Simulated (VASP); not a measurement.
# ZrGeS (P4/nmm) in VASP: single point with LDA

Aim: the single point of ZrGeS with LDA.

All numbers are computed with VASP 6.6.1; they aren't measurements. Logs are shortened: lines on timing, memory, paths and dates and some standing lists are left out, and cuts for length are marked.

### 1 The cell of the first run

It takes space group P4/nmm (No. 129, tetragonal). The conventional cell has a = 3.626 Å, b = 3.626 Å, c = 8.019 Å, α = 90.00°, β = 90.00°, γ = 90.00°. Zr (site symmetry 4mm) has 5 S at 2.69 to 2.77 Å and 4 Ge at 2.86 Å and 4 Zr at 3.63 Å within 3.7 Å. Ge (site symmetry -4m2) has 8 Ge at 2.56 to 3.63 Å and 4 Zr at 2.86 Å and 4 S at 3.53 Å within 3.7 Å. S (site symmetry 4mm) has 5 Zr at 2.69 to 2.77 Å and 8 S at 3.23 to 3.63 Å and 4 Ge at 3.53 Å within 3.7 Å.

### 2 Single point, LDA

The input, INCAR:

```
SYSTEM = ZrGeS
  PREC = Accurate
  ENCUT = 500
  EDIFF = 1E-6
  ISMEAR = 1
  SIGMA = 0.15
  LREAL = .False.
  LASPH = .True.
  NELM = 120
  ALGO = Normal
  ISIF = 2
  LWAVE = .False.
  LCHARG = .False.
  GGA = CA
  NBANDS = 41
  GGA_COMPAT = .False.
```

The input, KPOINTS:

```
Automatic mesh
0
Gamma
  8 8 4
  0 0 0
```

The input, POSCAR:

```
ZrGeS
1.0
    3.6260000000      0.0000000000      0.0000000000
    0.0000000000      3.6260000000      0.0000000000
    0.0000000000      0.0000000000      8.0190000000
Zr Ge S
2 2 2
Direct
    0.0000000000      0.5000000000      0.2760000000
    0.5000000000      0.0000000000      0.7240000000
    0.0000000000      0.0000000000      0.0000000000
    0.5000000000      0.5000000000      0.0000000000
    0.0000000000      0.5000000000      0.6220000000
    0.5000000000      0.0000000000      0.3780000000
```

Potentials or basis: VASP PAW LDA potentials, release 64 (Zr_sv, Ge_d, S).

The run is started by

```console
cat potpaw_LDA.64/Zr_sv/POTCAR potpaw_LDA.64/Ge_d/POTCAR potpaw_LDA.64/S/POTCAR > POTCAR
mpirun -np 1 vasp_std > vasp.out
```

OUTCAR:

```text
SYSTEM = ZrGeS
   PREC = Accurate
   ENCUT = 500
   EDIFF = 1E-6
   ISMEAR = 1
   LREAL = .False.
   LASPH = .True.
   NELM = 120
   ISIF = 2
   GGA = CA

 ion  position               nearest neighbor table
   1  0.000  0.500  0.276-   6 2.69   6 2.69   6 2.69   6 2.69   5 2.77   3 2.86   4 2.86   4 2.86
                             3 2.86
   2  0.500  0.000  0.724-   5 2.69   5 2.69   5 2.69   5 2.69   6 2.77   3 2.86   3 2.86   4 2.86
                             4 2.86
   3  0.000  0.000  0.000-   4 2.56   4 2.56   4 2.56   4 2.56   2 2.86   2 2.86   1 2.86   1 2.86

   4  0.500  0.500  0.000-   3 2.56   3 2.56   3 2.56   3 2.56   2 2.86   1 2.86   1 2.86   2 2.86

   5  0.000  0.500  0.622-   2 2.69   2 2.69   2 2.69   2 2.69   1 2.77
   6  0.500  0.000  0.378-   1 2.69   1 2.69   1 2.69   1 2.69   2 2.77

  LATTYP: Found a simple tetragonal cell.
 ALAT       =     3.6260000000
 C/A-ratio  =     2.2115278544

  Lattice vectors:

 A1 = (   3.6260000000,   0.0000000000,   0.0000000000)
 A2 = (   0.0000000000,   3.6260000000,   0.0000000000)
 A3 = (   0.0000000000,   0.0000000000,   8.0190000000)

Analysis of symmetry for initial positions (statically):
=====================================================================
 Subroutine PRICEL returns:
 Original cell was already a primitive cell.

 Routine SETGRP: Setting up the symmetry group for a
 simple tetragonal supercell.

 Subroutine GETGRP returns: Found 16 space group operations
 (whereof  8 operations were pure point group operations)
 out of a pool of 16 trial point group operations.

The static configuration has the point symmetry D_2d.
 The point group associated with its full space group is D_4h.

Analysis of symmetry for dynamics (positions and initial velocities):
=====================================================================
 Subroutine PRICEL returns:
 Original cell was already a primitive cell.

 Routine SETGRP: Setting up the symmetry group for a
 simple tetragonal supercell.

 Subroutine GETGRP returns: Found 16 space group operations
 (whereof  8 operations were pure point group operations)
 out of a pool of 16 trial point group operations.

The dynamic configuration has the point symmetry D_2d.
 The point group associated with its full space group is D_4h.

 Subroutine INISYM returns: Found 16 space group operations
 (whereof  8 operations are pure point group operations),
 and found     1 'primitive' translations

----------------------------------------------------------------------------------------

                                     Primitive cell

  volume of cell :     105.4328

  direct lattice vectors                    reciprocal lattice vectors
     3.626000000  0.000000000  0.000000000     0.275785990  0.000000000  0.000000000
     0.000000000  3.626000000  0.000000000     0.000000000  0.275785990  0.000000000
     0.000000000  0.000000000  8.019000000     0.000000000  0.000000000  0.124703828

  length of vectors
     3.626000000  3.626000000  8.019000000     0.275785990  0.275785990  0.124703828

  position of ions in fractional coordinates (direct lattice)
     0.000000000  0.500000000  0.276000000
     0.500000000  0.000000000  0.724000000
     0.000000000  0.000000000  0.000000000
     0.500000000  0.500000000  0.000000000
     0.000000000  0.500000000  0.622000000
     0.500000000  0.000000000  0.378000000

  ion indices of the primitive-cell ions
   primitive index   ion index
                 1           1
                 2           2
                 3           3
                 4           4
                 5           5
                 6           6

----------------------------------------------------------------------------------------

 KPOINTS: Automatic mesh

Automatic generation of k-mesh.
 Grid dimensions read from file:
 generate k-points for:    8    8    4

 Generating k-lattice:

  Cartesian coordinates                     Fractional coordinates (reciprocal lattice)
     0.034473249  0.000000000  0.000000000     0.125000000  0.000000000  0.000000000
     0.000000000  0.034473249  0.000000000     0.000000000  0.125000000  0.000000000
     0.000000000  0.000000000  0.031175957     0.000000000  0.000000000  0.250000000

  Length of vectors
     0.034473249  0.034473249  0.031175957

  Shift w.r.t. Gamma in fractional coordinates (k-lattice)
     0.000000000  0.000000000  0.000000000

 Subroutine IBZKPT returns following result:
 ===========================================

 Found     45 irreducible k-points:

 Following reciprocal coordinates:
            Coordinates               Weight
  0.000000  0.000000  0.000000      1.000000
  0.125000  0.000000  0.000000      4.000000
  0.250000  0.000000  0.000000      4.000000
  0.375000  0.000000  0.000000      4.000000
  0.500000  0.000000  0.000000      2.000000
  0.125000  0.125000  0.000000      4.000000
[... 16 lines left out ...]
  0.375000  0.125000  0.250000     16.000000
  0.500000  0.125000  0.250000      8.000000
 [... further k-points ...]
   k-points           NKPTS =     45   k-points in BZ     NKDIM =     45   number of bands    NBANDS=     41
   number of dos      NEDOS =    301   number of ions     NIONS =      6
   total plane-waves  NPLWV =  47040
   dimension x,y,z NGX =    28 NGY =   28 NGZ =   60
   dimension x,y,z NGXF=    56 NGYF=   56 NGZF=  120
   ions per type =               2   2   2
   NGX,Y,Z   is equivalent  to a cutoff of  12.84, 12.84, 12.44 a.u.
   NGXF,Y,Z  is equivalent  to a cutoff of  25.68, 25.68, 24.88 a.u.
 SYSTEM =  ZrGeS
   PREC   = accura    normal or accurate (medium, high low for compatibility)
   ISTART =      0    job   : 0-new  1-cont  2-samecut
   ICHARG =      2    charge: 1-file 2-atom 10-const
   ISPIN  =      1    spin polarized calculation?
   LNONCOLLINEAR =      F non collinear calculations
   LSORBIT =      F    spin-orbit coupling
   LASPH  =      T    aspherical Exc in radial PAW
   ENCUT  =  500.0 eV  36.75 Ry    6.06 a.u.   6.61  6.61 14.62*2*pi/ulx,y,z
   NELM   =    120;   NELMIN=  2; NELMDL= -5     # of ELM steps
   EDIFF  = 0.1E-05   stopping-criterion for ELM
   LREAL  =      F    real-space projection
   EDIFFG = 0.1E-04   stopping-criterion for IOM
   NSW    =      0    number of steps for IOM
   IBRION =     -1    ionic relax: 0-MD 1-quasi-New 2-CG
   NFREE  =      0    steps in history (QN), initial steepest desc. (CG)
   ISIF   =      2    stress and relaxation
   ISYM   =      2    0-nonsym 1-usesym 2-fastsym
   POTIM  = 0.5000    time-step for ionic-motion
   TEBEG  =    0.0;   TEEND  =   0.0 temperature during run
   PSTRESS=    0.0 pullay stress
   NELECT =      64.0000    total number of electrons
   NUPDOWN=      -1.0000    fix difference up-down
   EMIN   =  10.00;   EMAX   =-10.00  energy-range for DOS
   EFERMI =   0.00;   METHOD = LEGACY
   ISMEAR =     1;   SIGMA  =   0.15  broadening in eV -4-tet -1-fermi 0-gaus
   EFERMI_NEDOS =   21; number of points for ismear=-14 and -15
   IALGO  =     38    algorithm
   IMIX   =      4    mixing-type and parameters
     AMIX     =   0.40;   BMIX     =  1.00
     AMIX_MAG =   1.60;   BMIX_MAG =  1.00
  volume/ion in A,a.u.               =      17.57       118.58
  Fermi-wavevector in a.u.,A,eV,Ry     =   1.386148  2.619440 26.142313  1.921406
  Thomas-Fermi vector in A             =   2.510491
   LORBIT       =      0    0 simple, 1 ext, 2 COOP (PROOUT), +10 PAW based schemes
   GGA     = CA    functional components
   LHFCALC =     F    Hartree Fock is set to
   AEXX    =    0.0000 exact exchange contribution
   IVDW    =     0    specifies the selected vdW correction
   LEPSILON=     F    determine dielectric tensor
   LRPA    =     F    only Hartree local field effects (RPA)
 non-spin polarized calculation
 Methfessel and Paxton  Order N= 1 SIGMA  =   0.15
  energy-cutoff  :      500.00
  volume of cell :      105.43
 maximum number of plane-waves:      2705
 NGX is ok and might be reduce to    28

 number of electron      64.0000027 magnetization

 Free energy of the ion-electron system (eV)
  ---------------------------------------------------
  ext. energy  EPLUGINS =         0.00000000
  ---------------------------------------------------
  free energy    TOTEN  =       -46.11852617 eV

  energy without entropy =      -46.12045367  energy(sigma->0) =      -46.11916867

 E-fermi :   9.2630     XC(G=0): -11.7577

 val. band max:        9.2192815686   @ k =   0.3750   0.0000   0.2500
 cond. band min:       9.2678967563   @ k =   0.0000   0.0000   0.5000
 fundamental gap:      0.0486151878
 Fermi energy:         9.2629913046

 k-point     1 :       0.0000    0.0000    0.0000
  band No.  band energies     occupation
      1     -40.2225      2.00000
      2     -40.2206      2.00000
      3     -18.4790      2.00000
      4     -18.4220      2.00000
      5     -18.3584      2.00000
      6     -18.3584      2.00000
[... 33 lines left out ...]
     40      12.7626      0.00000
     41      12.7627      0.00000

 k-point     2 :       0.1250    0.0000    0.0000
  band No.  band energies     occupation
      1     -40.2208      2.00000
      2     -40.2190      2.00000
      3     -18.4743      2.00000
      4     -18.4208      2.00000
      5     -18.3889      2.00000
      6     -18.3852      2.00000
[... 33 lines left out ...]
     40      12.3677      0.00000
     41      12.8986      0.00000

 k-point     3 :       0.2500    0.0000    0.0000
  band No.  band energies     occupation
      1     -40.2166      2.00000
      2     -40.2152      2.00000
      3     -18.4747      2.00000
      4     -18.4623      2.00000
      5     -18.4442      2.00000
      6     -18.4184      2.00000
[... 875 lines left out ...]
      2     -40.2099      2.00000
      3     -18.5298      2.00000
      4     -18.5288      2.00000
      5     -18.4330      2.00000
      6     -18.4183      2.00000
[... 33 lines left out ...]
     40      12.7716      0.00000
     41      13.1195      0.00000

 k-point    24 :       0.5000    0.1250    0.2500
  band No.  band energies     occupation
      1     -40.2086      2.00000
      2     -40.2086      2.00000
      3     -18.5579      2.00000
      4     -18.5579      2.00000
      5     -18.4226      2.00000
      6     -18.4226      2.00000
[... 33 lines left out ...]
     40      12.3509      0.00000
     41      13.4463      0.00000

 [... further k-points ...]

------------------------ aborting loop because EDIFF is reached ----------------------------------------

  FORCE on cell =-STRESS in cart. coord.  units (eV):
  Direction    XX          YY          ZZ          XY          YZ          ZX
  --------------------------------------------------------------------------------------
  -------------------------------------------------------------------------------------
  Total       -3.2698903     -3.2698903     -2.8107231      0.0000000      0.0000000      0.0000000
  in kB      -49.6898810    -49.6898810    -42.7122878      0.0000000      0.0000000      0.0000000
  external PRESSURE =     -47.3640166 kB  Pullay stress =       0.0000000 kB

 VOLUME and BASIS-vectors are now :
 -----------------------------------------------------------------------------
  energy-cutoff  :      500.00
  volume of cell :      105.43
      direct lattice vectors                 reciprocal lattice vectors
     3.626000000  0.000000000  0.000000000     0.275785990  0.000000000  0.000000000
     0.000000000  3.626000000  0.000000000     0.000000000  0.275785990  0.000000000
     0.000000000  0.000000000  8.019000000     0.000000000  0.000000000  0.124703828

 POSITION                                       TOTAL-FORCE (eV/Angst)
 -----------------------------------------------------------------------------------
      0.00000      1.81300      2.21324        -0.000000      0.000000      0.015184
      1.81300      0.00000      5.80576        -0.000000      0.000000     -0.015184
      0.00000      0.00000      0.00000        -0.000000      0.000000      0.000000
      1.81300      1.81300      0.00000         0.000000     -0.000000      0.000000
      0.00000      1.81300      4.98782        -0.000000      0.000000     -0.080191
      1.81300      0.00000      3.03118        -0.000000     -0.000000      0.080191
 -----------------------------------------------------------------------------------
    total drift:                                0.000000      0.000000      0.000000

  FREE ENERGIE OF THE ION-ELECTRON SYSTEM (eV)
  ---------------------------------------------------
  free  energy   TOTEN  =       -46.1185261657 eV

  energy  without entropy=      -46.1204536679  energy(sigma->0) =      -46.11916867
```

It took 2.6 min on 1 thread of Intel Xeon 8481C, shared host; peak memory 0.28 GiB.

What came out:

```yaml
Free_energy: -46.1185 eV
Pressure: -4.7 GPa
Largest_force: 0.080 eV/Å
Band_gap_on_the_k_mesh: zero (bands 32 and 33 overlap by 0.73 eV)
```

Forces in eV/Å, atoms in the order of the input:
```
Zr   0.000  0.000  0.015
Zr   0.000  0.000 -0.015
Ge   0.000  0.000  0.000
Ge   0.000  0.000  0.000
S    0.000  0.000 -0.080
S    0.000  0.000  0.080
```

Stress tensor (GPa, compression positive):
```
-4.97  0.00  0.00
 0.00 -4.97  0.00
 0.00  0.00 -4.27
```

Levels at points of the mesh, in eV from the Fermi level:
```tsv
k point	band 29	band 30	band 31	band 32	band 33	band 34	band 35	band 36
(0.00, 0.00, 0.00)	-2.33	-2.26	-2.26	-1.12	-0.48	0.56	0.88	1.10
(0.50, 0.00, 0.00)	-1.75	-1.75	-0.55	-0.55	0.66	0.66	1.78	1.78
(0.50, 0.50, 0.00)	-3.78	-3.78	-2.34	-2.34	2.47	2.47	2.73	2.73
(0.00, 0.00, 0.50)	-2.80	-2.64	-2.25	-2.25	0.00	0.90	1.07	1.16
(0.50, 0.00, 0.50)	-1.99	-1.99	-0.28	-0.28	0.83	0.83	1.76	1.76
(0.50, 0.50, 0.50)	-3.67	-3.67	-2.40	-2.40	1.50	1.50	2.51	2.51
```

Caveat: the cell stands under tension.

The gap in the log of VASP goes by the Fermi energy; the results here count the filled bands.